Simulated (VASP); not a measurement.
Input of a VASP 6.6.1 run:

The input INCAR:

```
SYSTEM = Ba2Al
PREC     = Accurate       ! precision mode
ENCUT    = 520            ! plane-wave cutoff, eV
EDIFF    = 1E-7           ! SCF threshold, eV
ISMEAR   = 0              ! smearing method
SIGMA    = 0.1            ! smearing width, eV
LREAL    = .FALSE.        ! projectors in reciprocal space
LASPH    = .TRUE.         ! aspherical terms in the spheres
NELM     = 80             ! most SCF steps
ALGO     = Normal         ! electronic algorithm
ISIF     = 2              ! what is computed and relaxed
LWAVE    = .FALSE.        ! write WAVECAR
LCHARG   = .FALSE.        ! write CHGCAR
GGA      = PE             ! functional
NBANDS   = 18             ! bands
```

Contents of KPOINTS:

```
Automatic mesh
0
G
  10 10 10
  0 0 0
```

The input POSCAR:

```
Ba2Al
1.0
    0.0000000000      4.1597649495      4.1597649495
    4.1597649495      0.0000000000      4.1597649495
    4.1597649495      4.1597649495      0.0000000000
Ba Al
2 1
Direct
    0.2500000000      0.2500000000      0.2500000000
    0.7500000000      0.7500000000      0.7500000000
    0.0000000000      0.0000000000      0.0000000000
```

Potentials or basis: VASP PAW PBE potentials, release 64 (Ba_sv, Al).

The run is started by

```bash
$ cat potpaw_PBE.64/Ba_sv/POTCAR potpaw_PBE.64/Al/POTCAR > POTCAR
$ mpirun -np 1 vasp_std > vasp.out
```

Q: What does it give for the band gap on the k mesh?

A: Zero (an odd number of electrons rules out a gap without spin polarisation).

Q: Predict the pressure.

A: 0.2 GPa.

Caveat: spin-orbit coupling is left out, which moves the levels of the heavy elements.

The PBE single point behind this (3 atoms in its input) took 2.3 min of wall time on one MPI rank of Intel Xeon Platinum 8259CL (Skylake/Cascade Lake). The host was shared with other jobs.
